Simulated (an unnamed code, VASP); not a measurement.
# Two plane-wave programs on Zn2Pb3

```xyz
10
Lattice="8.7170 0.0000 0.0000 -4.3585 7.5492 0.0000 0.0000 0.0000 6.3494" Properties=species:S:1:pos:R:3 pbc="T T T"
Zn    0.0000    5.0328    3.1747
Zn    4.3585    2.5164    3.1747
Zn    0.0000    0.0000    1.3724
Zn    0.0000    0.0000    4.9770
Pb    4.3585    0.0000    0.0000
Pb   -2.1793    3.7746    0.0000
Pb    2.1793    3.7746    0.0000
Pb    4.3585    0.0000    3.1747
Pb   -2.1793    3.7746    3.1747
Pb    2.1793    3.7746    3.1747
```

Alike in both runs: functional PBE; k mesh 3 × 3 × 3; occupations gaussian, width 0.2 eV; no spin polarisation.

The unnamed code relaxed the structure, and its values are those at the end. VASP's run is a single point on that final structure, the one shown.

```csv
,VASP,unnamed code
version,VASP 6.6.1,unnamed code
potentials or method,"VASP PAW PBE potentials, release 64 (Zn, Pb_d)","scalar-relativistic, plane waves, PAW"
plane-wave cutoff (eV),520,420
valence electrons in the cell,132,132
```

The unnamed code gave:

* gap on the k mesh at the Fermi level (eV): none
* pressure (GPa): 0.1
* rms of the force components (eV/Å): 0.004

Problem. Which values does VASP return?

Solution. gap on the k mesh at the Fermi level (eV): none; pressure (GPa): 0.1; rms of the force components (eV/Å): 0.003.

A gap of «none» marks a metal or a gap that the smearing closes.

Spin-orbit coupling is off throughout.

How long it took:

|  | unnamed code | VASP |
| --- | --- | --- |
| wall time | 115 s | not given |
| run on | 1 thread | 1 core |
| processor | Intel Xeon Platinum 8375C (Ice Lake) | Intel Xeon 6975P-C (Granite Rapids) |
| launch command | `dft run input.yaml --threads 1 --pin off --max-ram 2560MiB --backend cpu --events-out ev --progress --plain --runs-dir out` | `mpirun -np 1 vasp_std > vasp.out` |

Each time is that of a single run on a host shared with other jobs, which can slow it. The unnamed code's time covers its whole relaxation, of 13 steps. The unnamed code was a development build. These times show the scale of the cost.
